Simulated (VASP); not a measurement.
Input of a VASP 6.6.1 run:

INCAR

```
PREC     = Accurate       # precision mode
ENCUT    = 520            # plane-wave cutoff, eV
EDIFF    = 1E-6           # SCF threshold, eV
ISMEAR   = -1             # smearing method
SIGMA    = 0.05           # smearing width, eV
LREAL    = Auto         
LASPH    = T              # aspherical terms in the spheres
NELM     = 100            # most SCF steps
ALGO     = Normal         # electronic algorithm
ISIF     = 2              # what is computed and relaxed
LWAVE    = F              # write WAVECAR
LCHARG   = F              # write CHGCAR
GGA      = PS             # functional
NBANDS   = 118            # bands
```

The input KPOINTS:

```
regular mesh
0
Gamma
  2 2 2
```

The input POSCAR:

```
Nb16H
1.0
    6.6000000000      0.0000000000      0.0000000000
    0.0000000000      6.6000000000      0.0000000000
    0.0000000000      0.0000000000      6.6000000000
Nb H
16 1
Direct
    0.0156666667      0.0250909091     -0.0038939394
    0.4973030303     -0.0086818182     -0.0003181818
   -0.0061818182      0.5188030303      0.0000606061
    0.0053939394      0.0069242424      0.5120303030
    0.2649393939      0.2570757576      0.2449696970
    0.4896666667      0.5135757576     -0.0039545455
    0.4942272727      0.0023939394      0.4821666667
    0.7268787879      0.2681515152      0.2412424242
   -0.0264696970      0.4959848485      0.4985151515
    0.2493181818      0.7303787879      0.2431363636
    0.2626060606      0.2250000000      0.7570757576
    0.5272272727      0.4797727273      0.4981363636
    0.7681818182      0.7784696970      0.2504242424
    0.7618939394      0.2244696970      0.7496515152
    0.2499090909      0.7494242424      0.7510757576
    0.7600606061      0.7645303030      0.7262424242
    0.4981969697      0.7539696970      0.6089848485
```

Potentials or basis: VASP PAW PBE potentials, release 64 (Nb_sv, H).

Launch:

```sh
$ cat potpaw_PBE.64/Nb_sv/POTCAR potpaw_PBE.64/H/POTCAR > POTCAR
$ mpirun -np 1 vasp_std > vasp.out
```

Question: What does it give for the largest force?

Answer: 2.248 eV/Å.

Question: What does it give for the pressure?

Answer: 0.0 GPa.

Stress tensor (GPa, compression positive):
```
 0.57  0.51 -0.31
 0.51 -0.09 -0.08
-0.31 -0.08 -0.42
```

Caveat: the k points lie up to 0.48 Å⁻¹ apart; the PAW data sets were made with another functional, which shifts forces and pressure a little.

Time and hardware: the PBEsol single point behind this (17 atoms in its input) took 7.1 min (wall time) on one MPI rank of Intel Xeon 6975P-C (Granite Rapids). The host was shared, so the time is rough.
